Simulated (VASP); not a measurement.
# PC2 (C2/m) in VASP: single point with PBE

Aim: the single point of PC2 with PBE.

All numbers are computed with VASP 6.6.1; they aren't measurements. Logs are shortened: lines on timing, memory, paths and dates and some standing lists are left out, and cuts for length are marked.

## (1) The cell of the first run

Symmetry: C2/m, No. 12, monoclinic system. Conventional cell: a = 4.644 Å, b = 8.183 Å, c = 4.305 Å, α = 90.00°, β = 109.52°, γ = 90.00°. Within 2.4 Å of P (site symmetry m) lie 2 C at 1.82 Å and 1 P at 2.20 Å. C (site symmetry 1) has 2 C at 1.42 to 1.44 Å and 1 P at 1.82 Å within 1.9 Å.

## (2) Single point, PBE

File INCAR:

```
SYSTEM = PC2
ALGO = Normal ; EDIFF = 1E-6
ENCUT = 600 ; GGA = PE
GGA_COMPAT = .False. ; ISIF = 2
ISMEAR = 0 ; LASPH = .True.
LCHARG = .False. ; LREAL = .False.
LWAVE = .False. ; NBANDS = 22
NELM = 120 ; PREC = Accurate
SIGMA = 0.1
```

File KPOINTS:

```
k-points
0
Gamma
  4 4 4
  0 0 0
```

File POSCAR:

```
PC2
1.0
    2.3221287982     -4.0916960976      0.0000000000
    2.3221287982      4.0916960976      0.0000000000
   -1.4384192935      0.0000000000      4.0580178070
P C
2 4
Direct
    0.7686884592      0.7686884592      0.8182639258
    0.2313115408      0.2313115408      0.1817360742
    0.4642987559      0.8312586173      0.9807844415
    0.5357012441      0.1687413827      0.0192155585
    0.1687413827      0.5357012441      0.0192155585
    0.8312586173      0.4642987559      0.9807844415
```

Potentials or basis: VASP PAW PBE potentials, release 64 (P, C).

Run with:

```bash
> cat potpaw_PBE.64/P/POTCAR potpaw_PBE.64/C/POTCAR > POTCAR
> mpirun -np 1 vasp_std > vasp.out
```

OUTCAR:

```text
SYSTEM = PC2
   EDIFF = 1E-6
   ENCUT = 600
   GGA = PE
   ISIF = 2
   ISMEAR = 0
   LASPH = .True.
   LREAL = .False.
   NELM = 120
   PREC = Accurate

 ion  position               nearest neighbor table
   1  0.769  0.769  0.818-   3 1.82   6 1.82   2 2.20
   2  0.231  0.231  0.182-   4 1.82   5 1.82   1 2.20
   3  0.464  0.831  0.981-   4 1.42   5 1.44   1 1.82
   4  0.536  0.169  0.019-   3 1.42   6 1.44   2 1.82
   5  0.169  0.536  0.019-   6 1.42   3 1.44   2 1.82
   6  0.831  0.464  0.981-   5 1.42   4 1.44   1 1.82

  LATTYP: Found a base centered monoclinic cell.
 ALAT       =     4.6442575964
 B/A-ratio  =     1.7620452840
 C/A-ratio  =     0.9270395313
 COS(beta)  =    -0.3340957458

  Lattice vectors:

 A1 = (   2.3221287982,  -4.0916960976,   0.0000000000)
 A2 = (   2.3221287982,   4.0916960976,   0.0000000000)
 A3 = (  -1.4384192935,   0.0000000000,   4.0580178070)

Analysis of symmetry for initial positions (statically):
=====================================================================
 Subroutine PRICEL returns:
 Original cell was already a primitive cell.

 Routine SETGRP: Setting up the symmetry group for a
 base centered monoclinic supercell.

 Subroutine GETGRP returns: Found  4 space group operations
 (whereof  4 operations were pure point group operations)
 out of a pool of  4 trial point group operations.

The static configuration has the point symmetry C_2h.

Analysis of symmetry for dynamics (positions and initial velocities):
=====================================================================
 Subroutine PRICEL returns:
 Original cell was already a primitive cell.

 Routine SETGRP: Setting up the symmetry group for a
 base centered monoclinic supercell.

 Subroutine GETGRP returns: Found  4 space group operations
 (whereof  4 operations were pure point group operations)
 out of a pool of  4 trial point group operations.

The dynamic configuration has the point symmetry C_2h.

 Subroutine INISYM returns: Found  4 space group operations
 (whereof  4 operations are pure point group operations),
 and found     1 'primitive' translations

----------------------------------------------------------------------------------------

                                     Primitive cell
[... 97 lines left out ...]
   NELM   =    120;   NELMIN=  2; NELMDL= -5     # of ELM steps
   EDIFF  = 0.1E-05   stopping-criterion for ELM
   LREAL  =      F    real-space projection
   EDIFFG = 0.1E-04   stopping-criterion for IOM
   NSW    =      0    number of steps for IOM
   IBRION =     -1    ionic relax: 0-MD 1-quasi-New 2-CG
   NFREE  =      0    steps in history (QN), initial steepest desc. (CG)
   ISIF   =      2    stress and relaxation
   ISYM   =      2    0-nonsym 1-usesym 2-fastsym
   POTIM  = 0.5000    time-step for ionic-motion
   TEBEG  =    0.0;   TEEND  =   0.0 temperature during run
   PSTRESS=    0.0 pullay stress
   NELECT =      26.0000    total number of electrons
   NUPDOWN=      -1.0000    fix difference up-down
   EMIN   =  10.00;   EMAX   =-10.00  energy-range for DOS
   EFERMI =   0.00;   METHOD = LEGACY
   ISMEAR =     0;   SIGMA  =   0.10  broadening in eV -4-tet -1-fermi 0-gaus
   EFERMI_NEDOS =   21; number of points for ismear=-14 and -15
   IALGO  =     38    algorithm
   IMIX   =      4    mixing-type and parameters
     AMIX     =   0.40;   BMIX     =  1.00
     AMIX_MAG =   1.60;   BMIX_MAG =  1.00
  volume/ion in A,a.u.               =      12.85        86.73
  Fermi-wavevector in a.u.,A,eV,Ry     =   1.139431  2.153213 17.664488  1.298303
  Thomas-Fermi vector in A             =   2.276135
   LORBIT       =      0    0 simple, 1 ext, 2 COOP (PROOUT), +10 PAW based schemes
   GGA     = PE    functional components
   LHFCALC =     F    Hartree Fock is set to
   AEXX    =    0.0000 exact exchange contribution
   IVDW    =     0    specifies the selected vdW correction
   LEPSILON=     F    determine dielectric tensor
   LRPA    =     F    only Hartree local field effects (RPA)
 non-spin polarized calculation
 Gauss-broadening in eV      SIGMA  =   0.10
  energy-cutoff  :      600.00
  volume of cell :       77.11
 maximum number of plane-waves:      2589
 NGX is ok and might be reduce to    40

 number of electron      26.0000000 magnetization

 Free energy of the ion-electron system (eV)
  ---------------------------------------------------
  ext. energy  EPLUGINS =         0.00000000
  ---------------------------------------------------
  free energy    TOTEN  =       -45.07435395 eV

  energy without entropy =      -45.06804801  energy(sigma->0) =      -45.07120098

 E-fermi :   4.8640     XC(G=0):  -9.7213

 val. band max:        4.8098694679   @ k =  -0.2500   0.2500   0.2500
 cond. band min:       4.8678919037   @ k =   0.5000   0.2500   0.5000
 fundamental gap:      0.0580224357
 Fermi energy:         4.8640109903

 k-point     1 :       0.0000    0.0000    0.0000
  band No.  band energies     occupation
      1     -13.2178      2.00000
      2      -7.9617      2.00000
      3      -7.9546      2.00000
      4      -6.3370      2.00000
      5      -6.1253      2.00000
      6      -4.0921      2.00000
[... 589 lines left out ...]
     21      13.8979      0.00000
     22      13.9084      0.00000

------------------------ aborting loop because EDIFF is reached ----------------------------------------

  FORCE on cell =-STRESS in cart. coord.  units (eV):
  Direction    XX          YY          ZZ          XY          YZ          ZX
  --------------------------------------------------------------------------------------
  -------------------------------------------------------------------------------------
  Total        0.0845764     -0.3245749     -0.2228825      0.0000000      0.0000000     -0.0083297
  in kB        1.7572202     -6.7436012     -4.6307661      0.0000000      0.0000000     -0.1730633
  external PRESSURE =      -3.2057157 kB  Pullay stress =       0.0000000 kB

 VOLUME and BASIS-vectors are now :
 -----------------------------------------------------------------------------
  energy-cutoff  :      600.00
  volume of cell :       77.11
      direct lattice vectors                 reciprocal lattice vectors
     2.322128798 -4.091696098  0.000000000     0.215319667 -0.122198714  0.076322968
     2.322128798  4.091696098  0.000000000     0.215319667  0.122198714  0.076322968
    -1.438419293  0.000000000  4.058017807     0.000000000  0.000000000  0.246425730

 POSITION                                       TOTAL-FORCE (eV/Angst)
 -----------------------------------------------------------------------------------
      2.39298      0.00000      3.32053        -0.078105     -0.000000      0.100521
      0.81286      0.00000      0.73749         0.078105     -0.000000     -0.100521
      1.59767      1.50149      3.98004         0.133723     -0.038806     -0.042392
      1.60817     -1.50149      0.07798        -0.133723      0.038806      0.042392
      1.60817      1.50149      0.07798        -0.133723     -0.038806      0.042392
      1.59767     -1.50149      3.98004         0.133723      0.038806     -0.042392
 -----------------------------------------------------------------------------------
    total drift:                               -0.000000     -0.000000      0.000000

  FREE ENERGIE OF THE ION-ELECTRON SYSTEM (eV)
  ---------------------------------------------------
  free  energy   TOTEN  =       -45.0743539451 eV

  energy  without entropy=      -45.0680480126  energy(sigma->0) =      -45.07120098
```

Run time: 41 s. Hardware: 1 thread of Intel Xeon 8481C, shared host; peak memory 0.23 GiB.

What came out:

- Free energy: -45.0744 eV
- Pressure: -0.3 GPa
- Largest force: 0.146 eV/Å
- Band gap on the k mesh: zero (bands 13 and 14 overlap by 0.86 eV)

Forces on the atoms (eV/Å):
```
P   -0.078  0.000  0.101
P    0.078  0.000 -0.101
C    0.134 -0.039 -0.042
C   -0.134  0.039  0.042
C   -0.134 -0.039  0.042
C    0.134  0.039 -0.042
```

Stress tensor (GPa, compression positive):
```
 0.18  0.00 -0.02
 0.00 -0.67  0.00
-0.02  0.00 -0.46
```

Levels at points of the mesh, in eV from the Fermi level:
| k point | band 11 | band 12 | band 13 | band 14 | band 15 | band 16 |
| --- | --- | --- | --- | --- | --- | --- |
| (0.00, 0.00, 0.00) | -2.31 | -1.99 | -1.36 | 0.68 | 3.74 | 3.80 |
| (0.50, 0.00, 0.00) | -2.43 | -2.30 | -0.27 | 1.73 | 2.18 | 3.33 |
| (0.50, 0.50, 0.00) | -3.85 | -2.57 | -1.17 | -0.51 | 2.61 | 3.51 |
| (0.00, 0.00, 0.50) | -2.72 | -1.02 | -0.80 | 0.75 | 1.59 | 4.53 |
| (0.50, 0.00, 0.50) | -2.50 | -2.46 | -1.77 | 2.33 | 3.28 | 4.15 |
| (0.50, 0.50, 0.50) | -3.97 | -2.59 | -0.55 | 1.80 | 3.02 | 3.43 |

Caveat: the k points lie up to 0.41 Å⁻¹ apart, too coarse for converged energies and pressures of a metal.

The gap in the log of VASP goes by the Fermi energy; the results here count the filled bands.